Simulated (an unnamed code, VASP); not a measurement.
**Two plane-wave programs on SrOs2**

Contents of INCAR:

```
SYSTEM = SrOs2
PREC = Accurate
ENCUT = 600
EDIFF = 1E-6
ISMEAR = 0
SIGMA = 0.1
LREAL = .False.
LASPH = .True.
NELM = 100
ALGO = Fast
ISIF = 3
LWAVE = .False.
LCHARG = .False.
GGA = PE
IBRION = 2
NSW = 100
EDIFFG = -0.01
```

KPOINTS

```
regular mesh
0
Gamma
  12 12 10
  0 0 0
```

POSCAR

```
SrOs2
1.0
    4.1347328063      0.0000000000      0.0000000000
   -2.0673664031      3.5807836481      0.0000000000
    0.0000000000      0.0000000000      5.0527866755
Sr Os
1 2
Direct
    0.0000000000      0.0000000000      0.0000000000
    0.3333333333      0.6666666667      0.4858151593
    0.6666666667      0.3333333333      0.5141848407
```

Input for the unnamed code:

```yaml
crystal:
  lattice:
    - [4.1347328063, 0.0, 0.0]
    - [-2.0673664031, 3.5807836481, 0.0]
    - [0.0, 0.0, 5.0527866755]
  atoms:
    - { symbol: Sr, position: [0.0, 0.0, 0.0] }
    - { symbol: Os, position: [0.3333333333, 0.6666666667, 0.4858151593] }
    - { symbol: Os, position: [0.6666666667, 0.3333333333, 0.5141848407] }
basis:
  ecutwfc: 420
kpoints:
  mp_grid: { grid: [12, 12, 10] }
hamiltonian:
  xc: pbe
scf:
  occupations: { method: gaussian, width: 0.1 }
output:
  forces: true
  stress: true
  eigenvalues: true
relax:
  adjacent_minimum: "off"
  f_tol: 0.01
  max_steps: 80
  cell: { stress_tol: 0.05 }
```

Change from the starting cell: the structure that the rattled cell fell into.

Alike in both runs: task relaxation of cell and atoms; functional PBE; k mesh 12 × 12 × 10; occupations gaussian, width 0.1 eV; no spin polarisation.

|  | VASP | unnamed code |
| --- | --- | --- |
| version | VASP 6.6.1 | unnamed code |
| potentials or method | VASP PAW PBE potentials, release 64 (Sr_sv, Os) | scalar-relativistic, plane waves, PAW |
| plane-wave cutoff (eV) | 600 | 420 |
| valence electrons in the cell | 26 | 42 |

|  | VASP | unnamed code | unnamed code less VASP |
| --- | --- | --- | --- |
| gap on the k mesh at the Fermi level, each at its own relaxed structure (eV) | none | none | - |
| relaxed volume (Å³/atom) | 24.72 | 24.78 | +0.059 |
| relaxed length of the cell vector where the two differ most in proportion (Å) | 4.112 | 4.120 | +0.0075 |

A gap of «none» marks a metal or a gap that the smearing closes. VASP's potentials hold 26 valence electrons a cell and the unnamed code's 42, so a difference there can come from the potentials and not from the codes.

Spin-orbit coupling is off throughout.

Time and hardware:

- unnamed code: 110 s of wall time on 1 thread of an Arm Neoverse V1, started by `dft run input.yaml --threads 1 --pin off --max-ram 2048MiB --backend cpu --events-out ev --progress --plain --runs-dir out`.

Each time is that of a single run on a host shared with other jobs, which can slow it. The unnamed code's time covers its whole relaxation, of 7 steps. The unnamed code was a development build. These times show the scale of the cost.
